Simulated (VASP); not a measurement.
# AcAs (P6_3/mmc) in VASP: a series of runs

Aim: see how the results for AcAs move with the level of theory and the settings. Levels: PBE, LDA. Tasks: single point, relaxation of shape and atoms at fixed volume.

Program: VASP 6.6.1. These are calculated values, not measurements. Logs are shortened: lines on timing, memory, paths and dates and some standing lists are left out, and cuts for length are marked.

## (1) The cell of the first run

Symmetry: P6_3/mmc, No. 194, hexagonal system. The conventional cell has a = 4.478 Å, b = 4.478 Å, c = 7.874 Å, α = 90.00°, β = 90.00°, γ = 120.00°. Within 4.3 Å of Ac (site symmetry -3m) lie 6 As at 3.25 Å and 2 Ac at 3.94 Å. As (site symmetry -6m2) has 6 Ac at 3.25 Å within 4.3 Å.

## (2) Single point, PBE

Contents of INCAR:

```
  PREC = Accurate
  ENCUT = 520
  EDIFF = 1E-6
  ISMEAR = 0
  SIGMA = 0.05
  LREAL = F
  LASPH = T
  NELM = 100
  ALGO = Normal
  ISIF = 2
  LWAVE = F
  LCHARG = F
  GGA = PE
  NBANDS = 24
```

Contents of KPOINTS:

```
Automatic mesh
0
Gamma
  10 10 6
```

Contents of POSCAR:

```
AcAs
1.0
    4.4775681843      0.0000000000      0.0000000000
   -2.2387840921      3.8776877947      0.0000000000
    0.0000000000      0.0000000000      7.8744775779
Ac As
2 2
Direct
    0.0000000000      0.0000000000      0.0000000000
    0.0000000000      0.0000000000      0.5000000000
    0.3333333333      0.6666666667      0.2500000000
    0.6666666667      0.3333333333      0.7500000000
```

Potentials or basis: VASP PAW PBE potentials, release 64 (Ac, As).

Started as:

```bash
cat potpaw_PBE.64/Ac/POTCAR potpaw_PBE.64/As/POTCAR > POTCAR
mpirun -np 1 vasp_std > vasp.out
```

OUTCAR:

```text
PREC = Accurate
   ENCUT = 520
   EDIFF = 1E-6
   ISMEAR = 0
   LREAL = F
   LASPH = T
   NELM = 100
   ISIF = 2
   GGA = PE

 ion  position               nearest neighbor table
   1  0.000  0.000  0.000-   3 3.25   4 3.25   3 3.25   4 3.25   4 3.25   3 3.25
   2  0.000  0.000  0.500-   3 3.25   4 3.25   3 3.25   4 3.25   4 3.25   3 3.25
   3  0.333  0.667  0.250-   1 3.25   2 3.25   1 3.25   2 3.25   1 3.25   2 3.25
   4  0.667  0.333  0.750-   1 3.25   2 3.25   1 3.25   2 3.25   1 3.25   2 3.25

  LATTYP: Found a hexagonal cell.
 ALAT       =     4.4775681843
 C/A-ratio  =     1.7586505116

  Lattice vectors:

 A1 = (   4.4775681843,   0.0000000000,   0.0000000000)
 A2 = (  -2.2387840921,   3.8776877947,   0.0000000000)
 A3 = (   0.0000000000,   0.0000000000,   7.8744775779)

Analysis of symmetry for initial positions (statically):
=====================================================================
 Subroutine PRICEL returns:
 Original cell was already a primitive cell.

 Routine SETGRP: Setting up the symmetry group for a
 hexagonal supercell.

 Subroutine GETGRP returns: Found 24 space group operations
 (whereof 12 operations were pure point group operations)
 out of a pool of 24 trial point group operations.

The static configuration has the point symmetry D_3d.
 The point group associated with its full space group is D_6h.

Analysis of symmetry for dynamics (positions and initial velocities):
=====================================================================
 Subroutine PRICEL returns:
 Original cell was already a primitive cell.

 Routine SETGRP: Setting up the symmetry group for a
 hexagonal supercell.

 Subroutine GETGRP returns: Found 24 space group operations
 (whereof 12 operations were pure point group operations)
 out of a pool of 24 trial point group operations.

The dynamic configuration has the point symmetry D_3d.
 The point group associated with its full space group is D_6h.

 Subroutine INISYM returns: Found 24 space group operations
 (whereof 12 operations are pure point group operations),
 and found     1 'primitive' translations

----------------------------------------------------------------------------------------

                                     Primitive cell

  volume of cell :     136.7215

  direct lattice vectors                    reciprocal lattice vectors
     4.477568184  0.000000000  0.000000000     0.223335516  0.128942820  0.000000000
    -2.238784092  3.877687795  0.000000000     0.000000000  0.257885640  0.000000000
     0.000000000  0.000000000  7.874477578     0.000000000  0.000000000  0.126992552

  length of vectors
     4.477568184  4.477568184  7.874477578     0.257885640  0.257885640  0.126992552

  position of ions in fractional coordinates (direct lattice)
     0.000000000  0.000000000  0.000000000
     0.000000000  0.000000000  0.500000000
     0.333333333  0.666666667  0.250000000
     0.666666667  0.333333333  0.750000000

  ion indices of the primitive-cell ions
   primitive index   ion index
                 1           1
                 2           2
                 3           3
                 4           4

----------------------------------------------------------------------------------------

 KPOINTS: Automatic mesh

Automatic generation of k-mesh.
 Grid dimensions read from file:
 generate k-points for:   10   10    6

 Generating k-lattice:

  Cartesian coordinates                     Fractional coordinates (reciprocal lattice)
     0.022333552  0.012894282  0.000000000     0.100000000  0.000000000  0.000000000
     0.000000000  0.025788564  0.000000000     0.000000000  0.100000000  0.000000000
     0.000000000  0.000000000  0.021165425     0.000000000  0.000000000  0.166666667

  Length of vectors
     0.025788564  0.025788564  0.021165425

  Shift w.r.t. Gamma in fractional coordinates (k-lattice)
     0.000000000  0.000000000  0.000000000

 Subroutine IBZKPT returns following result:
 ===========================================

 Found     56 irreducible k-points:

[... 52 lines left out ...]
      3     -10.5839      2.00000
      4     -10.0618      2.00000
      5      -9.8932      2.00000
      6      -9.8901      2.00000
[... 16 lines left out ...]
     23       8.8957      0.00000
     24       9.0986      0.00000

 k-point     4 :       0.3000    0.0000    0.0000
  band No.  band energies     occupation
      1     -30.2249      2.00000
      2     -30.1878      2.00000
      3     -10.5189      2.00000
      4     -10.2273      2.00000
      5     -10.0145      2.00000
      6      -9.9226      2.00000
[... 16 lines left out ...]
     23       8.9785      0.00000
     24       9.4135      0.00000

 k-point     5 :       0.4000    0.0000    0.0000
  band No.  band energies     occupation
      1     -30.2213      2.00000
      2     -30.1844      2.00000
      3     -10.4747      2.00000
      4     -10.3406      2.00000
      5     -10.1090      2.00000
      6      -9.9486      2.00000
[... 16 lines left out ...]
     23       9.1722      0.00000
     24       9.3492      0.00000

 k-point     6 :       0.5000    0.0000    0.0000
  band No.  band energies     occupation
      1     -30.2199      2.00000
      2     -30.1831      2.00000
      3     -10.4710      2.00000
      4     -10.3681      2.00000
      5     -10.1443      2.00000
      6      -9.9585      2.00000
[... 16 lines left out ...]
     23       9.2515      0.00000
     24       9.4737      0.00000
[... 379 lines left out ...]
 k-point    21 :       0.1000    0.1000    0.1667
  band No.  band energies     occupation
      1     -30.2281      2.00000
      2     -30.1956      2.00000
      3     -10.5459      2.00000
      4     -10.0061      2.00000
      5      -9.8792      2.00000
      6      -9.8686      2.00000
[... 16 lines left out ...]
     23       8.6079      0.00000
     24       8.7639      0.00000

 k-point    22 :       0.2000    0.1000    0.1667
  band No.  band energies     occupation
      1     -30.2240      2.00000
      2     -30.1917      2.00000
      3     -10.4884      2.00000
      4     -10.1494      2.00000
      5      -9.9760      2.00000
      6      -9.9184      2.00000
[... 16 lines left out ...]
     23       8.7353      0.00000
     24       9.0793      0.00000

 k-point    23 :       0.3000    0.1000    0.1667
  band No.  band energies     occupation
      1     -30.2199      2.00000
      2     -30.1879      2.00000
      3     -10.4327      2.00000
      4     -10.2765      2.00000
      5     -10.0794      2.00000
      6      -9.9585      2.00000
[... 16 lines left out ...]
     23       8.9507      0.00000
     24       9.1630      0.00000

 k-point    24 :       0.4000    0.1000    0.1667
  band No.  band energies     occupation
      1     -30.2174      2.00000
      2     -30.1855      2.00000
      3     -10.4157      2.00000
      4     -10.3306      2.00000
      5     -10.1424      2.00000
      6      -9.9836      2.00000
[... 16 lines left out ...]
     23       9.1427      0.00000
     24       9.3487      0.00000

 [... further k-points ...]
[... 5 lines left out ...]
  --------------------------------------------------------------------------------------
  -------------------------------------------------------------------------------------
  Total       -0.0439474     -0.0439474     -0.0435188     -0.0000000      0.0000000      0.0000000
  in kB       -0.5149994     -0.5149994     -0.5099769     -0.0000000      0.0000000      0.0000000
  external PRESSURE =      -0.5133252 kB  Pullay stress =       0.0000000 kB

 VOLUME and BASIS-vectors are now :
 -----------------------------------------------------------------------------
  energy-cutoff  :      520.00
  volume of cell :      136.72
      direct lattice vectors                 reciprocal lattice vectors
     4.477568184  0.000000000  0.000000000     0.223335516  0.128942820  0.000000000
    -2.238784092  3.877687795  0.000000000     0.000000000  0.257885640  0.000000000
     0.000000000  0.000000000  7.874477578     0.000000000  0.000000000  0.126992552

 POSITION                                       TOTAL-FORCE (eV/Angst)
 -----------------------------------------------------------------------------------
      0.00000      0.00000      0.00000         0.000000      0.000000      0.000000
      0.00000      0.00000      3.93724         0.000000      0.000000      0.000000
     -0.00000      2.58513      1.96862        -0.000000      0.000000     -0.000000
      2.23878      1.29256      5.90586        -0.000000      0.000000      0.000000
 -----------------------------------------------------------------------------------
    total drift:                               -0.000000      0.000000     -0.000000

  FREE ENERGIE OF THE ION-ELECTRON SYSTEM (eV)
  ---------------------------------------------------
  free  energy   TOTEN  =       -22.6445940842 eV

  energy  without entropy=      -22.6444704052  energy(sigma->0) =      -22.64453224
```

Run time: 1.8 min. Hardware: 1 thread of Intel Xeon 6975P-C (Granite Rapids), shared host; peak memory 0.38 GiB.

What came out:

```
Free energy            : -22.6446 eV
Pressure               : -0.1 GPa
Band gap on the k mesh : 0.07 eV
```

Levels at points of the mesh, in eV from the valence-band top:
```csv
k point,band 12,band 13,band 14,band 15,band 16,band 17,band 18,band 19,band 20,band 21
"(0.00, 0.00, 0.00)",-1.46,-1.46,-0.26,0.00,0.00,0.07,2.00,2.00,2.03,2.11
"(0.50, 0.00, 0.00)",-2.20,-1.63,-1.00,-0.61,-0.24,0.09,1.96,3.74,4.16,4.24
"(0.00, 0.00, 0.50)",-2.22,-0.90,-0.90,-0.90,-0.90,1.74,1.74,2.60,2.60,2.60
"(0.50, 0.00, 0.50)",-2.37,-1.28,-1.28,-1.02,-1.02,1.32,1.32,3.29,3.29,4.35
```

Caveat: spin-orbit coupling is left out, which moves the levels of the heavy elements.

## (3) Relaxation of shape and atoms at fixed volume, PBE

Contents of INCAR:

```
SYSTEM = AcAs
  PREC = Accurate
  ENCUT = 600
  EDIFF = 1E-6
  ISMEAR = 0
  SIGMA = 0.05
  LREAL = .False.
  LASPH = .True.
  NELM = 100
  ALGO = Normal
  ISIF = 4
  LWAVE = .False.
  LCHARG = .False.
  GGA = PE
  IBRION = 2
  NSW = 60
  EDIFFG = -0.01
```

Contents of KPOINTS:

```
Automatic mesh
0
Gamma
  10 10 6
  0 0 0
```

Contents of POSCAR:

```
AcAs
1.0
    4.4844489772      0.0000000000      0.0000000000
   -2.2422244886      3.8836467362      0.0000000000
    0.0000000000      0.0000000000      7.8503314311
Ac As
2 2
Direct
    0.0000000000      0.0000000000      0.0000000000
    0.0000000000      0.0000000000      0.5000000000
    0.3333333333      0.6666666667      0.2500000000
    0.6666666667      0.3333333333      0.7500000000
```

Potentials or basis: VASP PAW PBE potentials, release 64 (Ac, As).

Started as:

```bash
cat potpaw_PBE.64/Ac/POTCAR potpaw_PBE.64/As/POTCAR > POTCAR
mpirun -np 1 vasp_std > vasp.out
```

It took 2.2 min on 1 thread of Intel Xeon 6975P-C (Granite Rapids), shared host; peak memory 0.43 GiB.

It converged, with:

```yaml
Free_energy: -22.6446 eV
Energy_gained_by_relaxing: 0.1 meV/atom
Ionic_steps: 2
Pressure_after_relaxing: -0.1 GPa
Band_gap_on_the_k_mesh: 0.07 eV
```

The path:
```
step  energy change (eV)  largest force (eV/Å)  pressure (GPa)  volume (Å³)
   1              0.0000                0.0000           -0.02       136.72
   2             -0.0006                0.0000           -0.06       136.72
```

Final structure:
```xyz
4
Lattice="4.4778 0.0000 0.0000 -2.2389 3.8779 0.0000 0.0000 0.0000 7.8736" Properties=species:S:1:pos:R:3 pbc="T T T"
Ac    4.4778    0.0000    0.0000
Ac    4.4778    0.0000    3.9368
As    0.0000    2.5853    1.9684
As    2.2389    1.2926    5.9052
```

Levels at points of the mesh, in eV from the valence-band top:
```csv
k point,band 12,band 13,band 14,band 15,band 16,band 17,band 18,band 19,band 20
"(0.00, 0.00, 0.00)",-1.46,-1.46,-0.26,0.00,0.00,0.07,2.00,2.00,2.03
"(0.50, 0.00, 0.00)",-2.20,-1.63,-1.00,-0.61,-0.24,0.09,1.96,3.74,4.21
"(0.00, 0.00, 0.50)",-2.22,-0.90,-0.90,-0.90,-0.90,1.74,1.74,2.60,2.60
"(0.50, 0.00, 0.50)",-2.37,-1.27,-1.27,-1.02,-1.02,1.33,1.33,3.29,3.29
```

Caveat: spin-orbit coupling is left out, which moves the levels of the heavy elements.

## (4) Single point, PBE

This run uses another cell than the first one, of 39.37 Å³/atom.

Contents of INCAR:

```
PREC = Accurate ; ENCUT = 520
EDIFF = 1E-6 ; ISMEAR = 0
SIGMA = 0.05 ; LREAL = F
LASPH = T ; NELM = 100
ALGO = Normal ; ISIF = 2
LWAVE = F ; LCHARG = F
GGA = PE ; NBANDS = 24
```

Contents of KPOINTS:

```
regular mesh
0
Gamma
  4 4 4
```

Contents of POSCAR:

```
AcAs
1.0
    5.0718241856      0.0000000000      0.0000000000
   -2.5359120928      4.3923285883      0.0000000000
    0.0000000000      0.0000000000      7.0688812358
Ac As
2 2
Direct
    0.0000000000      0.0000000000      0.0000000000
    0.0000000000      0.0000000000      0.5000000000
    0.3333333333      0.6666666667      0.2500000000
    0.6666666667      0.3333333333      0.7500000000
```

Started as:

```bash
cat potpaw_PBE.64/Ac/POTCAR potpaw_PBE.64/As/POTCAR > POTCAR
mpirun -np 1 vasp_std > vasp.out
```

Wall time 36 s (1 thread of Intel Xeon 6975P-C (Granite Rapids), shared host); peak memory 0.3 GiB.

It converged, with:

- Free energy: -20.9204 eV
- Pressure: -4.9 GPa
- Band gap on the k mesh: zero (bands 16 and 17 overlap by 0.21 eV)

Stress tensor (GPa, compression positive):
```
-10.37   0.00   0.00
  0.00 -10.37   0.00
  0.00   0.00   6.08
```

Levels at points of the mesh, in eV from the Fermi level:
| k point | band 12 | band 13 | band 14 | band 15 | band 16 | band 17 | band 18 | band 19 | band 20 | band 21 |
| --- | --- | --- | --- | --- | --- | --- | --- | --- | --- | --- |
| (0.00, 0.00, 0.00) | -1.58 | -1.58 | -0.31 | 0.13 | 0.13 | 0.63 | 1.30 | 1.30 | 2.11 | 2.69 |
| (0.50, 0.00, 0.00) | -1.48 | -0.96 | -0.48 | -0.27 | -0.26 | -0.08 | 2.37 | 3.19 | 3.65 | 3.72 |
| (0.00, 0.00, 0.50) | -1.18 | -0.91 | -0.91 | -0.91 | -0.91 | 2.13 | 2.13 | 2.26 | 2.26 | 2.26 |
| (0.50, 0.00, 0.50) | -1.74 | -0.86 | -0.86 | -0.28 | -0.28 | 1.92 | 1.92 | 3.14 | 3.14 | 3.61 |

Caveat: the stress differs along the axes, from -10 to 6 GPa; spin-orbit coupling is left out, which moves the levels of the heavy elements.

## (5) Single point, PBE

Contents of INCAR:

```
SYSTEM = AcAs
PREC = Accurate ; ENCUT = 520
EDIFF = 1E-7 ; ISMEAR = 0
SIGMA = 0.05 ; LREAL = .False.
LASPH = .True. ; NELM = 100
ALGO = Normal ; ISIF = 2
LWAVE = .False. ; LCHARG = .False.
GGA = PE ; NBANDS = 24
```

Contents of KPOINTS:

```
regular mesh
0
Gamma
  10 10 6
  0 0 0
```

Contents of POSCAR:

```
AcAs
1.0
    4.4755348224      0.0000000000      0.0000000000
   -2.2377674112      3.8759268517      0.0000000000
    0.0000000000      0.0000000000      7.8709016050
Ac As
2 2
Direct
    0.0000000000      0.0000000000      0.0000000000
    0.0000000000      0.0000000000      0.5000000000
    0.3333333333      0.6666666667      0.2500000000
    0.6666666667      0.3333333333      0.7500000000
```

Started as:

```bash
cat potpaw_PBE.64/Ac/POTCAR potpaw_PBE.64/As/POTCAR > POTCAR
mpirun -np 1 vasp_std > vasp.out
```

Run time: 1.9 min. Hardware: 1 thread of Intel Xeon 6975P-C (Granite Rapids), shared host; peak memory 0.38 GiB.

It converged, with:

```
Free energy            : -22.6446 eV
Pressure               : 0.0 GPa
Band gap on the k mesh : 0.07 eV
```

Levels at points of the mesh, in eV from the valence-band top:
```tsv
k point	band 12	band 13	band 14	band 15	band 16	band 17	band 18	band 19	band 20	band 21
(0.00, 0.00, 0.00)	-1.47	-1.47	-0.26	0.00	0.00	0.07	2.00	2.00	2.04	2.12
(0.50, 0.00, 0.00)	-2.20	-1.64	-1.00	-0.61	-0.24	0.09	1.96	3.74	4.16	4.24
(0.00, 0.00, 0.50)	-2.22	-0.91	-0.91	-0.91	-0.91	1.74	1.74	2.61	2.61	2.61
(0.50, 0.00, 0.50)	-2.37	-1.28	-1.28	-1.02	-1.02	1.33	1.33	3.30	3.30	4.35
```

Caveat: spin-orbit coupling is left out, which moves the levels of the heavy elements.

## (6) Single point, LDA

Contents of INCAR:

```
ALGO = Normal
EDIFF = 1E-6
ENCUT = 520
ISIF = 2
ISMEAR = 0
LASPH = True
LCHARG = False
LREAL = False
LWAVE = False
NBANDS = 24
NELM = 100
PREC = Accurate
SIGMA = 0.05
```

Contents of KPOINTS:

```
k-points
0
Gamma
  10 10 6
```

POSCAR is that of step 5.

Potentials or basis: VASP PAW LDA potentials, release 64 (Ac, As).

Started as:

```bash
cat potpaw_LDA.64/Ac/POTCAR potpaw_LDA.64/As/POTCAR > POTCAR
mpirun -np 1 vasp_std > vasp.out
```

Run time: 86 s. Hardware: 1 thread of Intel Xeon 6975P-C (Granite Rapids), shared host; peak memory 0.34 GiB.

Results (log left out):

| Quantity | Value |
| --- | --- |
| Free energy | -25.0696 eV |
| Pressure | -3.4 GPa |
| Band gap on the k mesh | zero (filled and empty bands touch) |

Stress tensor (GPa, compression positive):
```
-3.24  0.00  0.00
 0.00 -3.24  0.00
 0.00  0.00 -3.67
```

Levels at points of the mesh, in eV from the Fermi level:
```csv
k point,band 13,band 14,band 15,band 16,band 17,band 18,band 19,band 20
"(0.00, 0.00, 0.00)",-1.46,-0.24,0.00,0.01,0.01,1.91,1.94,1.94
"(0.50, 0.00, 0.00)",-1.63,-0.97,-0.57,-0.21,0.02,1.88,3.67,4.14
"(0.00, 0.00, 0.50)",-0.90,-0.90,-0.90,-0.90,1.69,1.69,2.53,2.53
"(0.50, 0.00, 0.50)",-1.26,-1.26,-1.01,-1.01,1.27,1.27,3.23,3.23
```

Caveat: the cell stands under tension; spin-orbit coupling is left out, which moves the levels of the heavy elements.

## (7) Overview

| task | level | potentials or basis | cell | k mesh | cutoff (eV) | gap on the mesh (eV) | pressure (GPa) |
| --- | --- | --- | --- | --- | --- | --- | --- |
| single point | PBE | VASP PAW PBE potentials, release 64 (Ac, As) | a = 4.478, b = 4.478, c = 7.874 Å, angles 90.0, 90.0, 120.0°, 4 atoms | 10 × 10 × 6 | 520 | 0.07 | -0.1 |
| relaxation of shape and atoms at fixed volume | PBE | VASP PAW PBE potentials, release 64 (Ac, As) | relaxed from a = 4.484, b = 4.484, c = 7.850 Å, angles 90.0, 90.0, 120.0°, 4 atoms | 10 × 10 × 6 | 600 | 0.07 | -0.1 |
| single point | PBE | VASP PAW PBE potentials, release 64 (Ac, As) | a = 5.072, b = 5.072, c = 7.069 Å, angles 90.0, 90.0, 120.0°, 4 atoms | 4 × 4 × 4 | 520 | none | -4.9 |
| single point | PBE | VASP PAW PBE potentials, release 64 (Ac, As) | a = 4.476, b = 4.476, c = 7.871 Å, angles 90.0, 90.0, 120.0°, 4 atoms | 10 × 10 × 6 | 520 | 0.07 | 0.0 |
| single point | LDA | VASP PAW LDA potentials, release 64 (Ac, As) | a = 4.476, b = 4.476, c = 7.871 Å, angles 90.0, 90.0, 120.0°, 4 atoms | 10 × 10 × 6 | 520 | none | -3.4 |

Alike in all rows: no spin polarisation; smearing gaussian 0.05 eV.

Caveats: spin-orbit coupling is left out, which moves the levels of the heavy elements; the stress differs along the axes, from -10 to 6 GPa (at least some runs); the cell stands under tension (at least some runs).

Absolute energies hang on the potentials; compare differences alone.
